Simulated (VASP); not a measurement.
Write the native input for VASP 6.6.1 that does the following.

```yaml
Task: single point
Functional: PBEsol
Potentials_or_basis: VASP PAW PBE potentials, release 64 (B, Lu, Rh_pv)
Cutoff: 520 eV
k_mesh: 1 × 1 × 1
Occupations: gaussian, width 0.1 eV
Spin: no spin polarisation
Dipole_correction: no
Further_INCAR_settings: ALGO = Normal; EDIFF = 1e-06; NBANDS = 170
```

The structure of LuB2Rh3 lies in POSCAR:

```
LuB2Rh3
1.0
    7.1862771161      0.0000000000      0.0000000000
    0.0000000000      7.1862771161      0.0000000000
    0.0000000000      0.0000000000      7.1862771161
B Lu Rh
8 4 12
Direct
    0.5364503675      0.9952482884      0.3787129213
    0.8989921896      0.3505959984      0.3771466026
    0.8987390683      0.9003655016      0.1266461041
    0.2095779185      0.6967017719      0.1260103090
    0.4905992273      0.3097726353      0.8628645820
    0.9378117335      0.0233286300      0.6980120470
    0.3377302268      0.7300977843      0.5702954303
    0.6392877600      0.4778418567      0.9047594318
    0.4929514883      0.3863794779      0.4829554920
    0.8903625475      0.3416840125      0.7270061975
    0.1394570490     -0.0075431269      0.3287599353
    0.6955182662      0.7373857026      0.6623192959
    0.0326607221      0.8389217258      0.9025088923
    0.4419011330      0.0217879157      0.6054102743
    0.7380320734      1.0421524078      0.9452902929
    0.2080635043      0.1478253598      0.8546323640
    0.1351183630      0.6352028910      0.3615991922
    0.4685982666      0.7080393530      0.3196706671
    0.7773644002      0.5920559326      0.1761976305
    0.3841929493      0.4225446571      0.0642161431
    0.2420908590      0.5165453461      0.7701784819
    0.9753023557      0.2358364383      0.1338178287
    0.4505146333      0.7797641128      0.9150337364
    0.8200925048      0.0895773973      0.4268747156
```

One way to write it, as run:

INCAR

```
SYSTEM = LuB2Rh3
PREC = Accurate ; ENCUT = 520
EDIFF = 1E-6 ; ISMEAR = 0
SIGMA = 0.1 ; LREAL = .FALSE.
LASPH = .TRUE. ; NELM = 120
ALGO = Normal ; ISIF = 2
LWAVE = .FALSE. ; LCHARG = .FALSE.
GGA = PS ; NBANDS = 170
GGA_COMPAT = .FALSE.
```

KPOINTS

```
regular mesh
0
G
  1 1 1
  0 0 0
```

Potentials or basis: VASP PAW PBE potentials, release 64 (B, Lu, Rh_pv).

Command:

```console
$ cat potpaw_PBE.64/B/POTCAR potpaw_PBE.64/Lu/POTCAR potpaw_PBE.64/Rh_pv/POTCAR > POTCAR
$ mpirun -np 1 vasp_gam > vasp.out
```

It gave:

| Property | Result |
| --- | --- |
| Pressure | -4.9 GPa |
| Largest force | 5.962 eV/Å |

Caveat: the k points lie up to 0.87 Å⁻¹ apart, too coarse for converged energies, forces and pressures; the PAW data sets were made with another functional, which shifts forces and pressure a little.

Run time: 4 min on 1 thread of Intel Xeon 8481C, on a shared host, peak memory 0.4 GiB.
